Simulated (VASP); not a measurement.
Wanted: the native input for a VASP 6.6.1 run.

```
Task                   : single point
Functional             : PBE
Potentials or basis    : VASP PAW PBE potentials, release 64 (Pr_3, Sc_sv, O), 4f in core
Cutoff                 : 600 eV
k mesh                 : 7 × 4 × 4
Occupations            : gaussian, width 0.2 eV
Spin                   : no spin polarisation
Dipole correction      : no
Mended                 : yes
Further INCAR settings : ALGO = Normal; EDIFF = 1e-06; NBANDS = 21
```

The structure of PrScO lies in POSCAR:

```
PrScO
1.0
    3.5242645088      0.0000000000     -0.2020463502
    0.0000000000      5.6846462153      0.0000000000
   -1.5656480325      0.0000000000      3.2347669303
Pr Sc O
1 1 1
Direct
    0.5792497948      0.0000000000      0.5404580130
    0.9081620593      0.5000000000      0.1948777762
    0.5767452859      0.5000000000      0.5353784908
```

The cell was built from a structure type or drawn by symmetry, and may not be a known phase.

The input as run:

INCAR

```
ALGO = Normal ; EDIFF = 1E-6
ENCUT = 600 ; GGA = PE
GGA_COMPAT = F ; ISIF = 2
ISMEAR = 0 ; LASPH = T
LCHARG = F ; LMAXMIX = 6
LREAL = F ; LWAVE = F
NBANDS = 21 ; NELM = 200
PREC = Accurate ; SIGMA = 0.2
```

KPOINTS

```
k-points
0
Gamma
  7 4 4
```

Potentials or basis: VASP PAW PBE potentials, release 64 (Pr_3, Sc_sv, O), 4f in core.

The run is started by

```bash
$ cat potpaw_PBE.64/Pr_3/POTCAR potpaw_PBE.64/Sc_sv/POTCAR potpaw_PBE.64/O/POTCAR > POTCAR
$ mpirun -np 1 vasp_std > vasp.out
```

Results of the run:

* Pressure: 0.7 GPa
* Largest force: 0.007 eV/Å
* Band gap on the k mesh: zero (bands 14 and 15 overlap by 0.89 eV)

Caveat: the k points lie up to 0.44 Å⁻¹ apart, too coarse for converged energies and pressures of a metal; spin-orbit coupling is left out, which moves the levels of the heavy elements; the 4f electrons are frozen in the core, so they carry no moment and show no levels; the run has no spin polarisation.

It took 61 s on 1 thread of Intel(R) Xeon(R) Platinum 8488C (Sapphire Rapids) (shared host), peak memory 0.24 GiB.
